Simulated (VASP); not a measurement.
# In2GeO3 (R-3m) in VASP: single point with PBE

Aim: the single point of In2GeO3 with PBE.

Everything below comes from runs of VASP 6.6.1. Logs are shortened: lines on timing, memory, paths and dates and some standing lists are left out, and cuts for length are marked.

## Step 1: The cell of the first run

It takes space group R-3m (No. 166, trigonal). Conventional cell: a = 6.107 Å, b = 6.107 Å, c = 11.748 Å, α = 90.00°, β = 90.00°, γ = 120.00°. In (site symmetry 3m) has 2 O at 2.02 to 2.08 Å within 2.7 Å. Ge (site symmetry -3m) has 2 O at 1.78 Å within 2.4 Å. O (site symmetry 3m) has 1 Ge at 1.78 Å and 1 In at 2.08 Å within 2.4 Å. O (site symmetry -3m) has 2 In at 2.02 Å within 2.7 Å.

The cell was generated, and may not be a known phase.

## Step 2: Single point, PBE

INCAR reads:

```
SYSTEM = In2GeO3
  PREC = Accurate
  ENCUT = 600
  EDIFF = 1E-6
  ISMEAR = 0
  SIGMA = 0.15
  LREAL = .FALSE.
  LASPH = .TRUE.
  NELM = 120
  ALGO = Normal
  ISIF = 2
  LWAVE = .FALSE.
  LCHARG = .TRUE.
  GGA = PE
  LELF = .TRUE.
  LVHAR = .TRUE.
  NBANDS = 38
  GGA_COMPAT = .FALSE.
```

KPOINTS reads:

```
Automatic mesh
0
G
  3 3 3
  0 0 0
```

POSCAR reads:

```
In2GeO3
1.0
    3.0533067794      1.7628274910      3.9159539185
   -3.0533067794      1.7628274910      3.9159539185
    0.0000000000     -3.5256549820      3.9159539185
In Ge O
2 1 3
Direct
    0.6717940250      0.6717940250      0.6717940250
    0.3282059750      0.3282059750      0.3282059750
    0.0000000000      0.0000000000      0.0000000000
    0.8486915897      0.8486915897      0.8486915897
    0.1513084103      0.1513084103      0.1513084103
    0.5000000000      0.5000000000      0.5000000000
```

Potentials or basis: VASP PAW PBE potentials, release 64 (In_d, Ge_d, O).

The run is started by

```
$ cat potpaw_PBE.64/In_d/POTCAR potpaw_PBE.64/Ge_d/POTCAR potpaw_PBE.64/O/POTCAR > POTCAR
$ mpirun -np 1 vasp_std > vasp.out
```

OUTCAR:

```text
SYSTEM = In2GeO3
   PREC = Accurate
   ENCUT = 600
   EDIFF = 1E-6
   ISMEAR = 0
   LREAL = .FALSE.
   LASPH = .TRUE.
   NELM = 120
   ISIF = 2
   GGA = PE

 ion  position               nearest neighbor table
   1  0.672  0.672  0.672-   6 2.02   4 2.08   2 3.53   2 3.53   2 3.53
   2  0.328  0.328  0.328-   6 2.02   5 2.08   1 3.53   1 3.53   1 3.53
   3  0.000  0.000  0.000-   4 1.78   5 1.78
   4  0.849  0.849  0.849-   3 1.78   1 2.08
   5  0.151  0.151  0.151-   3 1.78   2 2.08
   6  0.500  0.500  0.500-   1 2.02   2 2.02

  LATTYP: Found a trigonal (rhomboedric) cell.
 ALAT       =     5.2692445515
 COS(alpha) =     0.3284564698

  Lattice vectors:

 A1 = (   3.0533067794,   1.7628274910,   3.9159539185)
 A2 = (  -3.0533067794,   1.7628274910,   3.9159539185)
 A3 = (   0.0000000000,  -3.5256549820,   3.9159539185)

Analysis of symmetry for initial positions (statically):
=====================================================================
 Subroutine PRICEL returns:
 Original cell was already a primitive cell.

 Routine SETGRP: Setting up the symmetry group for a
 trigonal (rhombohedral) supercell.

 Subroutine GETGRP returns: Found 12 space group operations
 (whereof 12 operations were pure point group operations)
 out of a pool of 12 trial point group operations.

The static configuration has the point symmetry D_3d.

Analysis of symmetry for dynamics (positions and initial velocities):
=====================================================================
 Subroutine PRICEL returns:
 Original cell was already a primitive cell.

 Routine SETGRP: Setting up the symmetry group for a
 trigonal (rhombohedral) supercell.

 Subroutine GETGRP returns: Found 12 space group operations
 (whereof 12 operations were pure point group operations)
 out of a pool of 12 trial point group operations.

The dynamic configuration has the point symmetry D_3d.

 Subroutine INISYM returns: Found 12 space group operations
 (whereof 12 operations are pure point group operations),
 and found     1 'primitive' translations

----------------------------------------------------------------------------------------

                                     Primitive cell

  volume of cell :     126.4646

  direct lattice vectors                    reciprocal lattice vectors
     3.053306779  1.762827491  3.915953919     0.163756883  0.094545080  0.085121873
    -3.053306779  1.762827491  3.915953919    -0.163756883  0.094545080  0.085121873
     0.000000000 -3.525654982  3.915953919     0.000000000 -0.189090161  0.085121873

  length of vectors
     5.269244552  5.269244552  5.269244552     0.207366396  0.207366396  0.207366396

  position of ions in fractional coordinates (direct lattice)
     0.671794025  0.671794025  0.671794025
     0.328205975  0.328205975  0.328205975
     0.000000000  0.000000000  0.000000000
     0.848691590  0.848691590  0.848691590
     0.151308410  0.151308410  0.151308410
     0.500000000  0.500000000  0.500000000

  ion indices of the primitive-cell ions
   primitive index   ion index
                 1           1
                 2           2
                 3           3
                 4           4
                 5           5
                 6           6

----------------------------------------------------------------------------------------

 KPOINTS: Automatic mesh

Automatic generation of k-mesh.
 Grid dimensions read from file:
 generate k-points for:    3    3    3

 Generating k-lattice:

  Cartesian coordinates                     Fractional coordinates (reciprocal lattice)
     0.054585628  0.031515027  0.028373958     0.333333333 -0.000000000 -0.000000000
    -0.054585628  0.031515027  0.028373958    -0.000000000  0.333333333 -0.000000000
     0.000000000 -0.063030054  0.028373958    -0.000000000 -0.000000000  0.333333333

  Length of vectors
     0.069122132  0.069122132  0.069122132

  Shift w.r.t. Gamma in fractional coordinates (k-lattice)
     0.000000000  0.000000000  0.000000000

 Subroutine IBZKPT returns following result:
 ===========================================

 Found      6 irreducible k-points:

 Following reciprocal coordinates:
            Coordinates               Weight
  0.000000  0.000000  0.000000      1.000000
  0.333333  0.000000  0.000000      6.000000
  0.333333  0.333333  0.000000      6.000000
 -0.333333  0.333333  0.000000      6.000000
  0.333333  0.333333  0.333333      2.000000
 -0.333333  0.333333  0.333333      6.000000
   k-points           NKPTS =      6   k-points in BZ     NKDIM =      6   number of bands    NBANDS=     38
   number of dos      NEDOS =    301   number of ions     NIONS =      6
   total plane-waves  NPLWV =  74088
   dimension x,y,z NGX =    42 NGY =   42 NGZ =   42
   dimension x,y,z NGXF=    84 NGYF=   84 NGZF=   84
   ions per type =               2   1   3
   NGX,Y,Z   is equivalent  to a cutoff of  13.25, 13.25, 13.25 a.u.
   NGXF,Y,Z  is equivalent  to a cutoff of  26.50, 26.50, 26.50 a.u.
 SYSTEM =  In2GeO3
   PREC   = accura    normal or accurate (medium, high low for compatibility)
   ISTART =      0    job   : 0-new  1-cont  2-samecut
   ICHARG =      2    charge: 1-file 2-atom 10-const
   ISPIN  =      1    spin polarized calculation?
   LNONCOLLINEAR =      F non collinear calculations
   LSORBIT =      F    spin-orbit coupling
   LASPH  =      T    aspherical Exc in radial PAW
   ENCUT  =  600.0 eV  44.10 Ry    6.64 a.u.  10.52 10.52 10.52*2*pi/ulx,y,z
   NELM   =    120;   NELMIN=  2; NELMDL= -5     # of ELM steps
   EDIFF  = 0.1E-05   stopping-criterion for ELM
   LREAL  =      F    real-space projection
   EDIFFG = 0.1E-04   stopping-criterion for IOM
   NSW    =      0    number of steps for IOM
   IBRION =     -1    ionic relax: 0-MD 1-quasi-New 2-CG
   NFREE  =      0    steps in history (QN), initial steepest desc. (CG)
   ISIF   =      2    stress and relaxation
   ISYM   =      2    0-nonsym 1-usesym 2-fastsym
   POTIM  = 0.5000    time-step for ionic-motion
   TEBEG  =    0.0;   TEEND  =   0.0 temperature during run
   PSTRESS=    0.0 pullay stress
   NELECT =      58.0000    total number of electrons
   NUPDOWN=      -1.0000    fix difference up-down
   EMIN   =  10.00;   EMAX   =-10.00  energy-range for DOS
   EFERMI =   0.00;   METHOD = LEGACY
   ISMEAR =     0;   SIGMA  =   0.15  broadening in eV -4-tet -1-fermi 0-gaus
   EFERMI_NEDOS =   21; number of points for ismear=-14 and -15
   IALGO  =     38    algorithm
   IMIX   =      4    mixing-type and parameters
     AMIX     =   0.40;   BMIX     =  1.00
     AMIX_MAG =   1.60;   BMIX_MAG =  1.00
  volume/ion in A,a.u.               =      21.08       142.24
  Fermi-wavevector in a.u.,A,eV,Ry     =   1.262490  2.385759 21.686053  1.593880
  Thomas-Fermi vector in A             =   2.395895
   LORBIT       =      0    0 simple, 1 ext, 2 COOP (PROOUT), +10 PAW based schemes
   GGA     = PE    functional components
   LHFCALC =     F    Hartree Fock is set to
   AEXX    =    0.0000 exact exchange contribution
   IVDW    =     0    specifies the selected vdW correction
   LEPSILON=     F    determine dielectric tensor
   LRPA    =     F    only Hartree local field effects (RPA)
 non-spin polarized calculation
 Gauss-broadening in eV      SIGMA  =   0.15
  energy-cutoff  :      600.00
  volume of cell :      126.46
 maximum number of plane-waves:      4240
 NGX is ok and might be reduce to    42

 number of electron      58.0000032 magnetization

 Free energy of the ion-electron system (eV)
  ---------------------------------------------------
  ext. energy  EPLUGINS =         0.00000000
  ---------------------------------------------------
  free energy    TOTEN  =       -26.74281595 eV

  energy without entropy =      -26.70927724  energy(sigma->0) =      -26.72604660

 E-fermi :   2.8499     XC(G=0):  -8.9981

 val. band max:        2.7334304582   @ k =  -0.3333   0.3333   0.0000
 cond. band min:       2.9438993474   @ k =  -0.3333   0.3333   0.0000
 fundamental gap:      0.2104688891
 Fermi energy:         2.8499352291

 k-point     1 :       0.0000    0.0000    0.0000
  band No.  band energies     occupation
      1     -21.9556      2.00000
      2     -21.8134      2.00000
      3     -21.8134      2.00000
      4     -21.6594      2.00000
      5     -21.6594      2.00000
      6     -15.4881      2.00000
[... 30 lines left out ...]
     37      11.6488      0.00000
     38      11.6488      0.00000

 k-point     2 :       0.3333    0.0000    0.0000
  band No.  band energies     occupation
      1     -21.9554      2.00000
      2     -21.8134      2.00000
      3     -21.8134      2.00000
      4     -21.6594      2.00000
      5     -21.6592      2.00000
      6     -15.4571      2.00000
[... 30 lines left out ...]
     37      10.7232      0.00000
     38      10.9384      0.00000

 k-point     3 :       0.3333    0.3333    0.0000
  band No.  band energies     occupation
      1     -21.9551      2.00000
      2     -21.8134      2.00000
      3     -21.8134      2.00000
      4     -21.6593      2.00000
      5     -21.6592      2.00000
      6     -15.4330      2.00000
[... 30 lines left out ...]
     37       9.6261      0.00000
     38      10.1978      0.00000

 k-point     4 :      -0.3333    0.3333    0.0000
  band No.  band energies     occupation
      1     -21.9551      2.00000
      2     -21.8134      2.00000
      3     -21.8134      2.00000
      4     -21.6593      2.00000
      5     -21.6592      2.00000
      6     -15.3913      2.00000
[... 30 lines left out ...]
     37       9.9811      0.00000
     38      10.4350      0.00000

 k-point     5 :       0.3333    0.3333    0.3333
  band No.  band energies     occupation
      1     -21.9549      2.00000
      2     -21.8134      2.00000
      3     -21.8134      2.00000
      4     -21.6592      2.00000
      5     -21.6592      2.00000
      6     -15.3750      2.00000
[... 30 lines left out ...]
     37      10.4679      0.00000
     38      12.7940      0.00000

 k-point     6 :      -0.3333    0.3333    0.3333
  band No.  band energies     occupation
      1     -21.9549      2.00000
      2     -21.8134      2.00000
      3     -21.8134      2.00000
      4     -21.6592      2.00000
      5     -21.6592      2.00000
      6     -15.4310      2.00000
[... 30 lines left out ...]
     37       8.8857      0.00000
     38      12.1952      0.00000

------------------------ aborting loop because EDIFF is reached ----------------------------------------

  FORCE on cell =-STRESS in cart. coord.  units (eV):
  Direction    XX          YY          ZZ          XY          YZ          ZX
  --------------------------------------------------------------------------------------
  -------------------------------------------------------------------------------------
  Total        0.0634830      0.0634830      0.2058367      0.0000000     -0.0000000      0.0000000
  in kB        0.8042649      0.8042649      2.6077405      0.0000000     -0.0000000      0.0000000
  external PRESSURE =       1.4054234 kB  Pullay stress =       0.0000000 kB

 VOLUME and BASIS-vectors are now :
 -----------------------------------------------------------------------------
  energy-cutoff  :      600.00
  volume of cell :      126.46
      direct lattice vectors                 reciprocal lattice vectors
     3.053306779  1.762827491  3.915953919     0.163756883  0.094545080  0.085121873
    -3.053306779  1.762827491  3.915953919    -0.163756883  0.094545080  0.085121873
     0.000000000 -3.525654982  3.915953919     0.000000000 -0.189090161  0.085121873

 POSITION                                       TOTAL-FORCE (eV/Angst)
 -----------------------------------------------------------------------------------
      0.00000      0.00000      7.89214         0.000000     -0.000000      0.013863
      0.00000      0.00000      3.85572         0.000000      0.000000     -0.013863
      0.00000      0.00000      0.00000         0.000000      0.000000      0.000000
      0.00000      0.00000      9.97031         0.000000     -0.000000      0.013651
      0.00000      0.00000      1.77755         0.000000     -0.000000     -0.013651
      0.00000      0.00000      5.87393         0.000000     -0.000000      0.000000
 -----------------------------------------------------------------------------------
    total drift:                               -0.000000      0.000000      0.000000

  FREE ENERGIE OF THE ION-ELECTRON SYSTEM (eV)
  ---------------------------------------------------
  free  energy   TOTEN  =       -26.7428159486 eV

  energy  without entropy=      -26.7092772420  energy(sigma->0) =      -26.72604660
```

Wall time 68 s (1 thread of Intel Xeon 8481C, shared host); peak memory 0.26 GiB.

What came out:

| Item | Value |
| --- | --- |
| Free energy | -26.7428 eV |
| Pressure | 0.1 GPa |
| Largest force | 0.014 eV/Å |
| Band gap on the k mesh | zero (bands 29 and 30 overlap by 1.35 eV) |

Forces in eV/Å, atoms in the order of the input:
```
In   0.000  0.000  0.014
In   0.000  0.000 -0.014
Ge   0.000  0.000  0.000
O    0.000  0.000  0.014
O    0.000  0.000 -0.014
O    0.000  0.000  0.000
```

Stress tensor (GPa, compression positive):
```
0.08 0.00 0.00
0.00 0.08 0.00
0.00 0.00 0.26
```

Caveat: the k points lie up to 0.43 Å⁻¹ apart, too coarse for converged energies and pressures of a metal; spin-orbit coupling is left out, which moves the levels of the heavy elements.

The gap in the log of VASP goes by the Fermi energy; the results here count the filled bands.